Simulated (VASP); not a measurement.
# BP (P1) in VASP: single point with PBE

Aim: the single point of BP with PBE.

All numbers are computed with VASP 6.6.1; they aren't measurements. Logs are shortened: lines on timing, memory, paths and dates and some standing lists are left out, and cuts for length are marked.

## 1. The cell of the first run

The typed cell holds 4 atoms: a = 3.284 Å, b = 3.261 Å, c = 4.669 Å, α = 89.08°, β = 89.45°, γ = 89.24°.

## 2. Single point, PBE

INCAR reads:

```
SYSTEM = BP
ALGO = Normal ; EDIFF = 1E-6
ENCUT = 420 ; GGA = PE
GGA_COMPAT = .FALSE. ; ISIF = 2
ISMEAR = 1 ; LASPH = .TRUE.
LCHARG = .FALSE. ; LREAL = .FALSE.
LWAVE = .FALSE. ; NBANDS = 16
NELM = 120 ; PREC = Accurate
SIGMA = 0.15
```

KPOINTS reads:

```
k-points
0
G
  4 4 3
  0 0 0
```

POSCAR reads:

```
BP
1.0
   -2.3068690000      0.0158280000      2.3375610000
    2.2905310000      0.0263090000      2.3212230000
    0.0104810000      4.6685660000      0.0421370000
P B
2 2
Direct
    0.0168622578      0.4700706006      0.2103556031
    0.5248207216      0.5013249643      0.5088523498
    0.5173668017     -0.0227129175      0.7792269987
    0.0246748858     -0.0208058535      0.9542201668
```

Potentials or basis: VASP PAW PBE potentials, release 64 (P, B).

Launch:

```sh
$ cat potpaw_PBE.64/P/POTCAR potpaw_PBE.64/B/POTCAR > POTCAR
$ mpirun -np 1 vasp_std > vasp.out
```

OUTCAR:

```text
SYSTEM = BP
   EDIFF = 1E-6
   ENCUT = 420
   GGA = PE
   ISIF = 2
   ISMEAR = 1
   LASPH = .TRUE.
   LREAL = .FALSE.
   NELM = 120
   PREC = Accurate

 ion  position               nearest neighbor table
   1  0.017  0.470  0.210-   4 2.01   4 2.03   2 2.13   2 2.19
   2  0.525  0.501  0.509-   3 2.02   3 2.11   1 2.13   1 2.19
   3  0.517  0.977  0.779-   4 1.81   4 1.86   2 2.02   2 2.11
   4  0.025  0.979  0.954-   3 1.81   3 1.86   1 2.01   1 2.03

  LATTYP: Found a triclinic cell.
 ALAT       =     4.5974409775
 B/A-ratio  =     0.7143577945
 C/A-ratio  =     1.2293469911
 COS(alpha) =     0.0003098689
 COS(beta)  =     0.4001074322
 COS(gamma) =     0.7049226105

  Lattice vectors:

 A1 = (  -4.5974000000,  -0.0104810000,   0.0163380000)
 A2 = (  -2.3068690000,   0.0158280000,   2.3375610000)
 A3 = (  -2.2800500000,   4.6422570000,  -2.2790860000)

Analysis of symmetry for initial positions (statically):
=====================================================================
 Subroutine PRICEL returns:
 Original cell was already a primitive cell.

 Routine SETGRP: Setting up the symmetry group for a
 triclinic supercell.

 Subroutine GETGRP returns: Found  1 space group operations
 (whereof  1 operations were pure point group operations)
 out of a pool of  2 trial point group operations.

The static configuration has the point symmetry C_1 .

Analysis of symmetry for dynamics (positions and initial velocities):
=====================================================================
 Subroutine PRICEL returns:
 Original cell was already a primitive cell.

 Routine SETGRP: Setting up the symmetry group for a
 triclinic supercell.

 Subroutine GETGRP returns: Found  1 space group operations
 (whereof  1 operations were pure point group operations)
 out of a pool of  2 trial point group operations.

The dynamic configuration has the point symmetry C_1 .

 Subroutine INISYM returns: Found  1 space group operations
 (whereof  1 operations are pure point group operations),
 and found     1 'primitive' translations

----------------------------------------------------------------------------------------

                                     Primitive cell

  volume of cell :      49.9914

  direct lattice vectors                    reciprocal lattice vectors
    -2.306869000  0.015828000  2.337561000    -0.216750804 -0.001443996  0.213901218
     2.290531000  0.026309000  2.321223000     0.218285402 -0.002434509  0.215435815
     0.010481000  4.668566000  0.042137000    -0.000495257  0.214217150 -0.001939253

  length of vectors
     3.284217797  3.261180866  4.668767918     0.304527055  0.306703495  0.214226500

  position of ions in fractional coordinates (direct lattice)
     0.016862258  0.470070601  0.210355603
     0.524820722  0.501324964  0.508852350
     0.517366802  0.977287082  0.779226999
     0.024674886  0.979194146  0.954220167

  ion indices of the primitive-cell ions
   primitive index   ion index
                 1           1
                 2           2
                 3           3
                 4           4

----------------------------------------------------------------------------------------

 KPOINTS: k-points

Automatic generation of k-mesh.
 Grid dimensions read from file:
 generate k-points for:    4    4    3

 Generating k-lattice:

  Cartesian coordinates                     Fractional coordinates (reciprocal lattice)
    -0.054187701 -0.000360999  0.053475304     0.250000000  0.000000000  0.000000000
     0.054571350 -0.000608627  0.053858954     0.000000000  0.250000000 -0.000000000
    -0.000165086  0.071405717 -0.000646418     0.000000000  0.000000000  0.333333333

  Length of vectors
     0.076131764  0.076675874  0.071408833

  Shift w.r.t. Gamma in fractional coordinates (k-lattice)
     0.000000000  0.000000000  0.000000000

 Subroutine IBZKPT returns following result:
 ===========================================

 Found     26 irreducible k-points:

 Following reciprocal coordinates:
            Coordinates               Weight
  0.000000  0.000000  0.000000      1.000000
  0.250000  0.000000  0.000000      2.000000
  0.500000  0.000000  0.000000      1.000000
  0.000000  0.250000  0.000000      2.000000
  0.250000  0.250000  0.000000      2.000000
  0.500000  0.250000  0.000000      2.000000
[... 16 lines left out ...]
  0.000000 -0.250000  0.333333      2.000000
  0.250000 -0.250000  0.333333      2.000000
 [... further k-points ...]
   k-points           NKPTS =     26   k-points in BZ     NKDIM =     26   number of bands    NBANDS=     16
   number of dos      NEDOS =    301   number of ions     NIONS =      4
   total plane-waves  NPLWV =  18432
   dimension x,y,z NGX =    24 NGY =   24 NGZ =   32
   dimension x,y,z NGXF=    48 NGYF=   48 NGZF=   64
   ions per type =               2   2
   NGX,Y,Z   is equivalent  to a cutoff of  12.15, 12.23, 11.39 a.u.
   NGXF,Y,Z  is equivalent  to a cutoff of  24.30, 24.47, 22.79 a.u.
 SYSTEM =  BP
   PREC   = accura    normal or accurate (medium, high low for compatibility)
   ISTART =      0    job   : 0-new  1-cont  2-samecut
   ICHARG =      2    charge: 1-file 2-atom 10-const
   ISPIN  =      1    spin polarized calculation?
   LNONCOLLINEAR =      F non collinear calculations
   LSORBIT =      F    spin-orbit coupling
   LASPH  =      T    aspherical Exc in radial PAW
   ENCUT  =  420.0 eV  30.87 Ry    5.56 a.u.   5.49  5.45  7.80*2*pi/ulx,y,z
   NELM   =    120;   NELMIN=  2; NELMDL= -5     # of ELM steps
   EDIFF  = 0.1E-05   stopping-criterion for ELM
   LREAL  =      F    real-space projection
   EDIFFG = 0.1E-04   stopping-criterion for IOM
   NSW    =      0    number of steps for IOM
   IBRION =     -1    ionic relax: 0-MD 1-quasi-New 2-CG
   NFREE  =      0    steps in history (QN), initial steepest desc. (CG)
   ISIF   =      2    stress and relaxation
   ISYM   =      2    0-nonsym 1-usesym 2-fastsym
   POTIM  = 0.5000    time-step for ionic-motion
   TEBEG  =    0.0;   TEEND  =   0.0 temperature during run
   PSTRESS=    0.0 pullay stress
   NELECT =      16.0000    total number of electrons
   NUPDOWN=      -1.0000    fix difference up-down
   EMIN   =  10.00;   EMAX   =-10.00  energy-range for DOS
   EFERMI =   0.00;   METHOD = LEGACY
   ISMEAR =     1;   SIGMA  =   0.15  broadening in eV -4-tet -1-fermi 0-gaus
   EFERMI_NEDOS =   21; number of points for ismear=-14 and -15
   IALGO  =     38    algorithm
   IMIX   =      4    mixing-type and parameters
     AMIX     =   0.40;   BMIX     =  1.00
     AMIX_MAG =   1.60;   BMIX_MAG =  1.00
  volume/ion in A,a.u.               =      12.50        84.34
  Fermi-wavevector in a.u.,A,eV,Ry     =   1.119824  2.116160 17.061783  1.254006
  Thomas-Fermi vector in A             =   2.256466
   LORBIT       =      0    0 simple, 1 ext, 2 COOP (PROOUT), +10 PAW based schemes
   GGA     = PE    functional components
   LHFCALC =     F    Hartree Fock is set to
   AEXX    =    0.0000 exact exchange contribution
   IVDW    =     0    specifies the selected vdW correction
   LEPSILON=     F    determine dielectric tensor
   LRPA    =     F    only Hartree local field effects (RPA)
 non-spin polarized calculation
 Methfessel and Paxton  Order N= 1 SIGMA  =   0.15
  energy-cutoff  :      420.00
  volume of cell :       49.99
 maximum number of plane-waves:       997
 NGX is ok and might be reduce to    24
   NGX = 11   NGY = 11   NGZ = 15

 number of electron      16.0000001 magnetization

 Free energy of the ion-electron system (eV)
  ---------------------------------------------------
  ext. energy  EPLUGINS =         0.00000000
  ---------------------------------------------------
  free energy    TOTEN  =       -24.19610646 eV

  energy without entropy =      -24.19624775  energy(sigma->0) =      -24.19615356

 E-fermi :   6.9874     XC(G=0): -10.6553

 val. band max:        6.8985163848   @ k =   0.0000   0.0000   0.0000
 cond. band min:       7.0810467592   @ k =   0.5000   0.5000   0.0000
 fundamental gap:      0.1825303744
 Fermi energy:         6.9874037487

 k-point     1 :       0.0000    0.0000    0.0000
  band No.  band energies     occupation
      1      -8.8541      2.00000
      2      -2.9751      2.00000
      3      -2.0611      2.00000
      4       2.4212      2.00000
      5       3.0130      2.00000
      6       6.5236      2.00011
[... 8 lines left out ...]
     15      17.0222      0.00000
     16      17.7795      0.00000

 k-point     2 :       0.2500    0.0000    0.0000
  band No.  band energies     occupation
      1      -8.1085      2.00000
      2      -3.4635      2.00000
      3      -1.4001      2.00000
      4       0.4083      2.00000
      5       3.6050      2.00000
      6       3.9414      2.00000
[... 8 lines left out ...]
     15      15.1341      0.00000
     16      16.7213      0.00000

 k-point     3 :       0.5000    0.0000    0.0000
  band No.  band energies     occupation
      1      -6.1138      2.00000
      2      -5.8537      2.00000
      3       0.2728      2.00000
      4       0.3428      2.00000
      5       1.8405      2.00000
      6       2.0328      2.00000
[... 8 lines left out ...]
     15      16.2523      0.00000
     16      16.4885      0.00000

 k-point     4 :       0.0000    0.2500    0.0000
  band No.  band energies     occupation
      1      -8.2946      2.00000
      2      -2.3384      2.00000
      3      -2.1376      2.00000
      4       0.8338      2.00000
      5       2.9018      2.00000
      6       3.8908      2.00000
[... 8 lines left out ...]
     15      15.8237      0.00000
     16      17.0236      0.00000
[... 324 lines left out ...]
 k-point    22 :      -0.2500    0.5000    0.3333
  band No.  band energies     occupation
      1      -6.4708      2.00000
      2      -2.5632      2.00000
      3      -2.1081      2.00000
      4      -0.3474      2.00000
      5       0.8329      2.00000
      6       2.9894      2.00000
[... 8 lines left out ...]
     15      15.7755      0.00000
     16      16.2100      0.00000

 k-point    23 :       0.0000   -0.2500    0.3333
  band No.  band energies     occupation
      1      -7.9615      2.00000
      2      -4.4827      2.00000
      3      -0.4854      2.00000
      4       1.8730      2.00000
      5       2.8904      2.00000
      6       3.2729      2.00000
[... 8 lines left out ...]
     15      14.8927      0.00000
     16      15.7295      0.00000

 k-point    24 :       0.2500   -0.2500    0.3333
  band No.  band energies     occupation
      1      -7.2174      2.00000
      2      -4.0305      2.00000
      3      -0.8334      2.00000
      4       0.6756      2.00000
      5       1.8783      2.00000
      6       2.6576      2.00000
[... 8 lines left out ...]
     15      14.9904      0.00000
     16      16.1235      0.00000

 [... further k-points ...]
[... 5 lines left out ...]
  --------------------------------------------------------------------------------------
  -------------------------------------------------------------------------------------
  Total       -1.1642923     -2.0269280     -1.9711914      0.4659654     -0.5975214     -0.5674645
  in kB      -37.3144809    -64.9611455    -63.1748415     14.9337554    -19.1500012    -18.1867072
  external PRESSURE =     -55.1501560 kB  Pullay stress =       0.0000000 kB

 VOLUME and BASIS-vectors are now :
 -----------------------------------------------------------------------------
  energy-cutoff  :      420.00
  volume of cell :       49.99
      direct lattice vectors                 reciprocal lattice vectors
    -2.306869000  0.015828000  2.337561000    -0.216750804 -0.001443996  0.213901218
     2.290531000  0.026309000  2.321223000     0.218285402 -0.002434509  0.215435815
     0.010481000  4.668566000  0.042137000    -0.000495257  0.214217150 -0.001939253

 POSITION                                       TOTAL-FORCE (eV/Angst)
 -----------------------------------------------------------------------------------
      1.04002      0.99469      1.13942        -0.126607     -1.779582      0.701515
     -0.05706      2.39711      2.41193        -0.129715      2.189055     -0.971152
      1.05318      3.67177      3.51071         0.206419     -0.854492      0.700508
      2.19595      4.48099      2.37082         0.049903      0.445019     -0.430871
 -----------------------------------------------------------------------------------
    total drift:                               -0.000020     -0.000073     -0.000027

  FREE ENERGIE OF THE ION-ELECTRON SYSTEM (eV)
  ---------------------------------------------------
  free  energy   TOTEN  =       -24.1961064616 eV

  energy  without entropy=      -24.1962477506  energy(sigma->0) =      -24.19615356
```

It took 11 s on 1 thread of Intel Xeon 8481C, shared host; peak memory 0.14 GiB.

Results:

| Property | Result |
| --- | --- |
| Free energy | -24.1961 eV |
| Pressure | -5.5 GPa |
| Largest force | 2.398 eV/Å |
| Band gap on the k mesh | zero (bands 8 and 9 overlap by 0.51 eV) |

Forces on the atoms (eV/Å):
```
P   -0.127 -1.780  0.702
P   -0.130  2.189 -0.971
B    0.206 -0.854  0.701
B    0.050  0.445 -0.431
```

Levels at points of the mesh, in eV from the Fermi level:
| k point | band 6 | band 7 | band 8 | band 9 | band 10 | band 11 |
| --- | --- | --- | --- | --- | --- | --- |
| (0.00, 0.00, 0.00) | -0.46 | -0.09 | 0.39 | 0.59 | 1.49 | 2.56 |
| (0.50, 0.00, 0.00) | -4.95 | -1.99 | -1.66 | 3.60 | 3.73 | 5.11 |
| (0.00, 0.50, 0.00) | -3.98 | -3.36 | -1.25 | 1.66 | 4.32 | 5.24 |
| (0.50, 0.50, 0.00) | -4.98 | -2.98 | -2.95 | -0.12 | 0.09 | 1.45 |

Caveat: the k points lie up to 0.48 Å⁻¹ apart, too coarse for converged energies and pressures of a metal; semilocal functionals underestimate gaps, and a narrow one can read as zero; forces of over 1 eV/Å act on the atoms, so gaps and moduli don't describe the material at rest.

The gap in the log of VASP goes by the Fermi energy; the results here count the filled bands.